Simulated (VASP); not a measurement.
Write the native input for VASP 6.6.1 that does the following.

| Item | Value |
| --- | --- |
| Task | relaxation of cell and atoms |
| Functional | PBE |
| Potentials or basis | VASP PAW PBE potentials, release 64 (Nd_3, Ag, O), 4f in core |
| Cutoff | 600 eV |
| k mesh | 10 × 10 × 8 |
| Occupations | gaussian, width 0.1 eV |
| Spin | no spin polarisation |
| Dipole correction | no |
| Further INCAR settings | ALGO = Normal; EDIFF = 1e-07; IBRION = 2; EDIFFG = -0.01; NSW = 100; ISIF = 3 |

The structure of NdAgO4 lies in POSCAR:

```
NdAgO4
1.0
    2.6370410590     -3.0058781808      0.0000000000
    2.6370410590      3.0058781808      0.0000000000
    0.0000000000      0.0000000000      5.0297760445
Nd Ag O
1 1 4
Direct
    0.0000000000      0.0000000000      0.0000000000
    0.5000000000      0.5000000000      0.5000000000
    0.6198310983      0.3801689017      0.0000000000
    0.3801689017      0.6198310983      0.0000000000
    0.5000000000      0.0000000000      0.5000000000
    0.0000000000      0.5000000000      0.5000000000
```

The cell was generated, and may not be a known phase.

The input as run:

INCAR

```
  PREC = Accurate
  ENCUT = 600
  EDIFF = 1E-7
  ISMEAR = 0
  SIGMA = 0.1
  LREAL = False
  LASPH = True
  NELM = 200
  ALGO = Normal
  ISIF = 3
  LWAVE = False
  LCHARG = False
  GGA = PE
  IBRION = 2
  NSW = 100
  EDIFFG = -0.01
  GGA_COMPAT = False
  NELMIN = 4
  LMAXMIX = 6
```

KPOINTS

```
Automatic mesh
0
Gamma
  10 10 8
```

Potentials or basis: VASP PAW PBE potentials, release 64 (Nd_3, Ag, O), 4f in core.

Launch:

```console
$ cat potpaw_PBE.64/Nd_3/POTCAR potpaw_PBE.64/Ag/POTCAR potpaw_PBE.64/O/POTCAR > POTCAR
$ mpirun -np 1 vasp_std > vasp.out
```

Results of the run:

* Relaxed volume: 13.33 Å³/atom
* Relaxed cell: a = 3.990 Å, b = 3.990 Å, c = 5.072 Å, α = 90.00°, β = 90.00°, γ = 97.97°
* Space group after relaxing (to 0.1 Å): Cmmm (No. 65)
* Energy gained by relaxing: 0.3 meV/atom
* Ionic steps: 13
* Pressure after relaxing: 0.0 GPa
* Largest force after relaxing: 0.005 eV/Å
* Band gap on the k mesh: zero (bands 23 and 24 overlap by 0.69 eV)

Caveat: spin-orbit coupling is left out, which moves the levels of the heavy elements; the 4f electrons are frozen in the core, so they carry no moment and show no levels; the run has no spin polarisation.

Wall time 16 min on 1 thread of Intel(R) Xeon(R) 6975P-C (Granite Rapids), on a shared host, peak memory 0.53 GiB.
